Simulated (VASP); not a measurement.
# Pd (Fm-3m) in VASP: single point with r2SCAN

Aim: the single point of Pd with r2SCAN.

All numbers are computed with VASP 6.6.1; they aren't measurements. Logs are shortened: lines on timing, memory, paths and dates and some standing lists are left out, and cuts for length are marked.

### Step 1. The cell of the first run

The structure is cubic, space group Fm-3m (No. 225). Conventional cell: a = 3.828 Å, b = 3.828 Å, c = 3.828 Å, α = 90.00°, β = 90.00°, γ = 90.00°. Pd (site symmetry m-3m) has 12 Pd at 2.71 Å within 3.6 Å.

### Step 2. Single point, r2SCAN (14.02 Å³/atom)

File POSCAR:

```
Pd
1.0
    0.0000000000      1.9138452607      1.9138452607
    1.9138452607      0.0000000000      1.9138452607
    1.9138452607      1.9138452607      0.0000000000
Pd
1
Direct
    0.0000000000      0.0000000000      0.0000000000
```

File INCAR.step1:

```
ALGO     = Normal         # electronic algorithm
EDIFF    = 1E-5           # SCF threshold, eV
ENCUT    = 690            # plane-wave cutoff, eV
GGA      = PE             # functional
GGA_COMPAT= F            
ISMEAR   = 0              # smearing method
LASPH    = T              # aspherical terms in the spheres
LCHARG   = F              # write CHGCAR
LREAL    = F              # projectors in reciprocal space
LWAVE    = T              # write WAVECAR
NBANDS   = 15             # bands
NELM     = 120            # most SCF steps
PREC     = Accurate       # precision mode
SIGMA    = 0.1            # smearing width, eV
```

File INCAR.step2:

```
ALGO     = Normal         # electronic algorithm
EDIFF    = 1E-6           # SCF threshold, eV
ENCUT    = 690            # plane-wave cutoff, eV
GGA_COMPAT= F            
ISIF     = 2              # what is computed and relaxed
ISMEAR   = 0              # smearing method
ISTART   = 1            
LASPH    = T              # aspherical terms in the spheres
LCHARG   = T              # write CHGCAR
LELF     = T              # ELF
LMIXTAU  = T            
LREAL    = F              # projectors in reciprocal space
LVHAR    = T            
LWAVE    = F              # write WAVECAR
METAGGA  = R2SCAN         # meta-GGA
NBANDS   = 15             # bands
NELM     = 120            # most SCF steps
PREC     = Accurate       # precision mode
SIGMA    = 0.1            # smearing width, eV
```

File KPOINTS:

```
k-points
0
Gamma
  18 18 18
```

Potentials or basis: VASP PAW PBE potentials, release 64 (Pd_sv_GW).

Command:

```bash
$ cat potpaw_PBE.64/Pd_sv_GW/POTCAR > POTCAR
$ cp INCAR.step1 INCAR
$ mpirun -np 1 vasp_std > vasp.out
$ cp INCAR.step2 INCAR
$ mpirun -np 1 vasp_std > vasp.out
```

OUTCAR:

```text
EDIFF = 1E-6
   ENCUT = 690
   ISIF = 2
   ISMEAR = 0
   ISTART = 1
   LASPH = T
   LREAL = F
   METAGGA = R2SCAN
   NELM = 120
   PREC = Accurate

 ion  position               nearest neighbor table
   1  0.000  0.000  0.000-

  LATTYP: Found a face centered cubic cell.
 ALAT       =     3.8276905214

  Lattice vectors:

 A1 = (   0.0000000000,   1.9138452607,   1.9138452607)
 A2 = (   1.9138452607,   0.0000000000,   1.9138452607)
 A3 = (   1.9138452607,   1.9138452607,   0.0000000000)

Analysis of symmetry for initial positions (statically):
=====================================================================
 Subroutine PRICEL returns:
 Original cell was already a primitive cell.

 Routine SETGRP: Setting up the symmetry group for a
 face centered cubic supercell.

 Subroutine GETGRP returns: Found 48 space group operations
 (whereof 48 operations were pure point group operations)
 out of a pool of 48 trial point group operations.

The static configuration has the point symmetry O_h .

Analysis of symmetry for dynamics (positions and initial velocities):
=====================================================================
 Subroutine PRICEL returns:
 Original cell was already a primitive cell.

 Routine SETGRP: Setting up the symmetry group for a
 face centered cubic supercell.

 Subroutine GETGRP returns: Found 48 space group operations
 (whereof 48 operations were pure point group operations)
 out of a pool of 48 trial point group operations.

The dynamic configuration has the point symmetry O_h .

 Subroutine INISYM returns: Found 48 space group operations
 (whereof 48 operations are pure point group operations),
 and found     1 'primitive' translations

----------------------------------------------------------------------------------------

                                     Primitive cell

  volume of cell :      14.0201

  direct lattice vectors                    reciprocal lattice vectors
     0.000000000  1.913845261  1.913845261    -0.261254141  0.261254141  0.261254141
     1.913845261  0.000000000  1.913845261     0.261254141 -0.261254141  0.261254141
     1.913845261  1.913845261  0.000000000     0.261254141  0.261254141 -0.261254141

  length of vectors
     2.706585924  2.706585924  2.706585924     0.452505446  0.452505446  0.452505446

  position of ions in fractional coordinates (direct lattice)
     0.000000000  0.000000000  0.000000000

  ion indices of the primitive-cell ions
   primitive index   ion index
                 1           1

----------------------------------------------------------------------------------------

 KPOINTS: k-points

Automatic generation of k-mesh.
 Grid dimensions read from file:
 generate k-points for:   18   18   18

 Generating k-lattice:

  Cartesian coordinates                     Fractional coordinates (reciprocal lattice)
    -0.014514119  0.014514119  0.014514119     0.055555556  0.000000000  0.000000000
     0.014514119 -0.014514119  0.014514119     0.000000000  0.055555556  0.000000000
     0.014514119  0.014514119 -0.014514119     0.000000000  0.000000000  0.055555556

  Length of vectors
     0.025139191  0.025139191  0.025139191

  Shift w.r.t. Gamma in fractional coordinates (k-lattice)
     0.000000000  0.000000000  0.000000000

 Subroutine IBZKPT returns following result:
 ===========================================

 Found    195 irreducible k-points:

 Following reciprocal coordinates:
            Coordinates               Weight
  0.000000  0.000000  0.000000      1.000000
  0.055556  0.000000  0.000000      8.000000
  0.111111  0.000000  0.000000      8.000000
  0.166667  0.000000  0.000000      8.000000
  0.222222  0.000000  0.000000      8.000000
  0.277778  0.000000  0.000000      8.000000
[... 16 lines left out ...]
 -0.277778  0.055556  0.000000     24.000000
 -0.222222  0.055556  0.000000     24.000000
 [... further k-points ...]
   k-points           NKPTS =    195   k-points in BZ     NKDIM =    195   number of bands    NBANDS=     15
   number of dos      NEDOS =    301   number of ions     NIONS =      1
   total plane-waves  NPLWV =  13824
   dimension x,y,z NGX =    24 NGY =   24 NGZ =   24
   dimension x,y,z NGXF=    48 NGYF=   48 NGZF=   48
   ions per type =               1
   NGX,Y,Z   is equivalent  to a cutoff of  14.74, 14.74, 14.74 a.u.
   NGXF,Y,Z  is equivalent  to a cutoff of  29.48, 29.48, 29.48 a.u.
 SYSTEM =  unknown system
   PREC   = accura    normal or accurate (medium, high low for compatibility)
   ISTART =      1    job   : 0-new  1-cont  2-samecut
   ICHARG =      0    charge: 1-file 2-atom 10-const
   ISPIN  =      1    spin polarized calculation?
   LNONCOLLINEAR =      F non collinear calculations
   LSORBIT =      F    spin-orbit coupling
   LASPH  =      T    aspherical Exc in radial PAW
   ENCUT  =  690.0 eV  50.71 Ry    7.12 a.u.   5.80  5.80  5.80*2*pi/ulx,y,z
   NELM   =    120;   NELMIN=  2; NELMDL=  0     # of ELM steps
   EDIFF  = 0.1E-05   stopping-criterion for ELM
   LREAL  =      F    real-space projection
   EDIFFG = 0.1E-04   stopping-criterion for IOM
   NSW    =      0    number of steps for IOM
   IBRION =     -1    ionic relax: 0-MD 1-quasi-New 2-CG
   NFREE  =      0    steps in history (QN), initial steepest desc. (CG)
   ISIF   =      2    stress and relaxation
   ISYM   =      2    0-nonsym 1-usesym 2-fastsym
   POTIM  = 0.5000    time-step for ionic-motion
   TEBEG  =    0.0;   TEEND  =   0.0 temperature during run
   PSTRESS=    0.0 pullay stress
   NELECT =      18.0000    total number of electrons
   NUPDOWN=      -1.0000    fix difference up-down
   EMIN   =  10.00;   EMAX   =-10.00  energy-range for DOS
   EFERMI =   0.00;   METHOD = LEGACY
   ISMEAR =     0;   SIGMA  =   0.10  broadening in eV -4-tet -1-fermi 0-gaus
   EFERMI_NEDOS =   21; number of points for ismear=-14 and -15
   IALGO  =     38    algorithm
   IMIX   =      4    mixing-type and parameters
     AMIX     =   0.40;   BMIX     =  1.00
     AMIX_MAG =   1.60;   BMIX_MAG =  1.00
  volume/ion in A,a.u.               =      14.02        94.61
  Fermi-wavevector in a.u.,A,eV,Ry     =   1.779299  3.362387 43.074734  3.165904
  Thomas-Fermi vector in A             =   2.844319
   LORBIT       =      0    0 simple, 1 ext, 2 COOP (PROOUT), +10 PAW based schemes
   METAGGA = R2SCAN    functional components
   LHFCALC =     F    Hartree Fock is set to
   AEXX    =    0.0000 exact exchange contribution
   IVDW    =     0    specifies the selected vdW correction
   LEPSILON=     F    determine dielectric tensor
   LRPA    =     F    only Hartree local field effects (RPA)
 non-spin polarized calculation
 Gauss-broadening in eV      SIGMA  =   0.10
  energy-cutoff  :      690.00
  volume of cell :       14.02
 maximum number of plane-waves:       589
   NGX = 11   NGY = 11   NGZ = 11

 number of electron      18.0000003 magnetization

 Free energy of the ion-electron system (eV)
  ---------------------------------------------------
  ext. energy  EPLUGINS =         0.00000000
  ---------------------------------------------------
  free energy    TOTEN  =       -21.44880452 eV

  energy without entropy =      -21.43861756  energy(sigma->0) =      -21.44371104

 E-fermi :   9.0611     XC(G=0): -14.8199

 val. band max:        9.0484629717   @ k =   0.4444   0.1667   0.0000
 cond. band min:       9.0701761784   @ k =  -0.4444   0.3889   0.1111
 fundamental gap:      0.0217132067
 Fermi energy:         9.0611054808

 k-point     1 :       0.0000    0.0000    0.0000
  band No.  band energies     occupation
      1     -77.5659      2.00000
      2     -42.1838      2.00000
      3     -42.1838      2.00000
      4     -42.1838      2.00000
      5       1.5196      2.00000
      6       5.9022      2.00000
      7       5.9022      2.00000
      8       5.9022      2.00000
      9       7.6492      2.00000
     10       7.6492      2.00000
     11      26.8304      0.00000
     12      32.0482      0.00000
     13      32.0482      0.00000
     14      32.0482      0.00000
     15      38.1946      0.00000

 k-point     2 :       0.0556    0.0000    0.0000
  band No.  band energies     occupation
      1     -77.5637      2.00000
      2     -42.1999      2.00000
      3     -42.1861      2.00000
      4     -42.1861      2.00000
      5       1.6418      2.00000
      6       5.8571      2.00000
      7       5.9459      2.00000
      8       5.9459      2.00000
      9       7.6276      2.00000
     10       7.6276      2.00000
     11      26.9727      0.00000
     12      31.3260      0.00000
     13      32.2008      0.00000
     14      32.2008      0.00000
     15      38.8481      0.00000

 k-point     3 :       0.1111    0.0000    0.0000
  band No.  band energies     occupation
      1     -77.5573      2.00000
      2     -42.2459      2.00000
      3     -42.1925      2.00000
      4     -42.1925      2.00000
      5       1.9927      2.00000
      6       5.7463      2.00000
      7       6.0593      2.00000
      8       6.0593      2.00000
      9       7.5830      2.00000
     10       7.5830      2.00000
     11      27.3209      0.00000
     12      29.7968      0.00000
     13      32.6401      0.00000
     14      32.6401      0.00000
     15      38.5720      0.00000

 k-point     4 :       0.1667    0.0000    0.0000
  band No.  band energies     occupation
      1     -77.5475      2.00000
      2     -42.3161      2.00000
      3     -42.2024      2.00000
      4     -42.2024      2.00000
      5       2.5129      2.00000
      6       5.6518      2.00000
      7       6.1840      2.00000
      8       6.1840      2.00000
      9       7.5788      2.00000
     10       7.5788      2.00000
     11      27.3372      0.00000
     12      28.3841      0.00000
     13      33.3041      0.00000
     14      33.3041      0.00000
     15      37.1990      0.00000
[... 307 lines left out ...]
 k-point    22 :      -0.3333    0.0556    0.0000
  band No.  band energies     occupation
      1     -77.5058      2.00000
      2     -42.5985      2.00000
      3     -42.2599      2.00000
      4     -42.2392      2.00000
      5       3.4872      2.00000
      6       5.9720      2.00000
      7       6.0603      2.00000
      8       7.2908      2.00000
      9       8.2615      2.00000
     10       9.1188      0.41443
     11      20.9426      0.00000
     12      27.1734      0.00000
     13      31.6489      0.00000
     14      33.7419      0.00000
     15      36.6302      0.00000

 k-point    23 :      -0.2778    0.0556    0.0000
  band No.  band energies     occupation
      1     -77.5171      2.00000
      2     -42.5206      2.00000
      3     -42.2491      2.00000
      4     -42.2265      2.00000
      5       3.5069      2.00000
      6       6.0699      2.00000
      7       6.1894      2.00000
      8       6.4106      2.00000
      9       7.8583      2.00000
     10       8.5532      2.00000
     11      23.0565      0.00000
     12      27.7227      0.00000
     13      32.3691      0.00000
     14      35.3591      0.00000
     15      35.5255      0.00000

 k-point    24 :      -0.2222    0.0556    0.0000
  band No.  band energies     occupation
      1     -77.5297      2.00000
      2     -42.4335      2.00000
      3     -42.2359      2.00000
      4     -42.2134      2.00000
      5       3.2946      2.00000
      6       5.7088      2.00000
      7       6.2562      2.00000
      8       6.2862      2.00000
      9       7.5274      2.00000
     10       8.1247      2.00000
     11      25.1398      0.00000
     12      28.1389      0.00000
     13      32.7793      0.00000
     14      35.0386      0.00000
     15      35.4270      0.00000

 [... further k-points ...]

------------------------ aborting loop because EDIFF is reached ----------------------------------------

  FORCE on cell =-STRESS in cart. coord.  units (eV):
  Direction    XX          YY          ZZ          XY          YZ          ZX
  --------------------------------------------------------------------------------------
  -------------------------------------------------------------------------------------
  Total        1.2010270      1.2010270      1.2010270      0.0000000      0.0000000      0.0000000
  in kB      137.2501685    137.2501685    137.2501685      0.0000000      0.0000000      0.0000000
  external PRESSURE =     137.2501685 kB  Pullay stress =       0.0000000 kB

 VOLUME and BASIS-vectors are now :
 -----------------------------------------------------------------------------
  energy-cutoff  :      690.00
  volume of cell :       14.02
      direct lattice vectors                 reciprocal lattice vectors
     0.000000000  1.913845261  1.913845261    -0.261254141  0.261254141  0.261254141
     1.913845261  0.000000000  1.913845261     0.261254141 -0.261254141  0.261254141
     1.913845261  1.913845261  0.000000000     0.261254141  0.261254141 -0.261254141

 POSITION                                       TOTAL-FORCE (eV/Angst)
 -----------------------------------------------------------------------------------
      0.00000      0.00000      0.00000        -0.000000      0.000000      0.000000
 -----------------------------------------------------------------------------------
    total drift:                               -0.000000      0.000000      0.000000

  FREE ENERGIE OF THE ION-ELECTRON SYSTEM (eV)
  ---------------------------------------------------
  free  energy   TOTEN  =       -21.4488045231 eV

  energy  without entropy=      -21.4386175555  energy(sigma->0) =      -21.44371104
```

Run time: 3 min. Hardware: 1 thread of Intel Xeon Platinum 8259CL at 2.50GHz (Skylake/Cascade Lake), shared host; peak memory 0.21 GiB.

Results:

| Quantity | Value |
| --- | --- |
| Free energy | -21.4488 eV |
| Pressure | 13.7 GPa |
| Band gap on the k mesh | zero (bands 9 and 10 overlap by 1.82 eV) |

Levels at points of the mesh, in eV from the Fermi level:
| k point | band 5 | band 6 | band 7 | band 8 | band 9 | band 10 | band 11 | band 12 | band 13 | band 14 |
| --- | --- | --- | --- | --- | --- | --- | --- | --- | --- | --- |
| (0.00, 0.00, 0.00) | -7.54 | -3.16 | -3.16 | -3.16 | -1.41 | -1.41 | 17.77 | 22.99 | 22.99 | 22.99 |
| (0.50, 0.00, 0.00) | -5.82 | -3.24 | -3.24 | -0.04 | -0.04 | 1.23 | 8.18 | 17.24 | 22.40 | 22.40 |
| (0.50, 0.50, 0.00) | -5.98 | -5.69 | -0.10 | 0.34 | 0.34 | 3.71 | 11.90 | 14.20 | 14.20 | 23.25 |

Caveat: the cell stands under pressure; the PAW data sets were made with another functional, which shifts forces and pressure a little.

The gap in the log of VASP goes by the Fermi energy; the results here count the filled bands.